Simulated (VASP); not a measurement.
**HfGa2Te3: relaxation of cell and atoms with PBE**

The system is HfGa2Te3.

```xyz
6
Lattice="-2.8877 2.8877 5.4186 2.8877 -2.8877 5.4186 2.8877 2.8877 -5.4186" Properties=species:S:1:pos:R:3 pbc="T T T"
Hf    0.0000    0.0000    5.4186
Ga    0.0000    2.8877    2.7093
Ga    2.8877    0.0000    2.7093
Te    0.0000    2.8877    0.0000
Te    2.8877    0.0000    0.0000
Te    0.0000    0.0000    0.0000
```

The cell was generated, and may not be a known phase.

```json
{
 "Program": "VASP 6.6.1",
 "Task": "relaxation of cell and atoms",
 "Functional": "PBE",
 "Potentials or basis": "VASP PAW PBE potentials, release 64 (Hf_pv, Ga_d, Te)",
 "Cutoff": "600 eV",
 "k mesh": "4 × 4 × 4",
 "Occupations": "gaussian, width 0.1 eV",
 "Spin": "no spin polarisation",
 "Dipole correction": "no",
 "Further INCAR settings": "ALGO = Normal; EDIFF = 1e-06; IBRION = 2; EDIFFG = -0.04; NSW = 90; ISIF = 3"
}
```

- Relaxed volume: 35.43 Å³/atom
- Relaxed cell: a = 7.477 Å, b = 7.477 Å, c = 7.477 Å, α = 134.02°, β = 134.02°, γ = 67.06°
- Space group after relaxing (to 0.1 Å): I4/mmm (No. 139)
- Energy gained by relaxing: 105.3 meV/atom
- Ionic steps: 5
- Pressure after relaxing: 0.0 GPa
- Band gap on the k mesh: zero (bands 27 and 28 overlap by 0.98 eV)

Step by step:
```
step  energy change (eV)  largest force (eV/Å)  pressure (GPa)  volume (Å³)
   1              0.0000                0.0000            3.83       180.74
   2             -0.4655                0.0000            0.70       200.06
   3             -0.5705                0.0000           -0.95       215.57
   4             -0.6275                0.0000            0.28       211.82
   5             -0.6318                0.0000           -0.03       212.60
```

Final structure:
```yaml
crystal:
  lattice:
    - [-2.92029, 2.92029, 6.23241]
    - [2.92029, -2.92029, 6.23241]
    - [2.92029, 2.92029, -6.23241]
  atoms:
    - { symbol: Hf, position: [0.50000, 0.50000, 0.00000] }
    - { symbol: Ga, position: [0.75000, 0.25000, 0.50000] }
    - { symbol: Ga, position: [0.25000, 0.75000, 0.50000] }
    - { symbol: Te, position: [0.50000, 0.00000, 0.50000] }
    - { symbol: Te, position: [0.00000, 0.50000, 0.50000] }
    - { symbol: Te, position: [0.00000, 0.00000, 0.00000] }
```

Levels at points of the mesh, in eV from the Fermi level:
```
           k point  band 23  band 24  band 25  band 26  band 27  band 28  band 29  band 30  band 31  band 32
(0.00, 0.00, 0.00)    -2.80    -0.80    -0.65    -0.65    -0.59    -0.25     0.07     1.00     1.34     1.65
(0.50, 0.00, 0.00)    -2.31    -1.70    -1.50    -1.31    -0.09     0.20     0.63     0.85     1.27     1.43
(0.50, 0.50, 0.00)    -2.16    -2.07    -1.49    -1.47    -1.12    -0.67    -0.20     1.45     1.50     1.70
(0.50, 0.50, 0.50)    -2.79    -2.10    -0.57    -0.42    -0.16     0.08     0.08     0.69     0.92     0.92
```

Wall time 5 min on 1 thread of Intel(R) Xeon(R) 6975P-C (Granite Rapids), with other jobs on the host, peak memory 0.49 GiB.

Caveat: the volume moved by over 15 % at a fixed basis, so the end points are rough; spin-orbit coupling is left out, which moves the levels of the heavy elements.
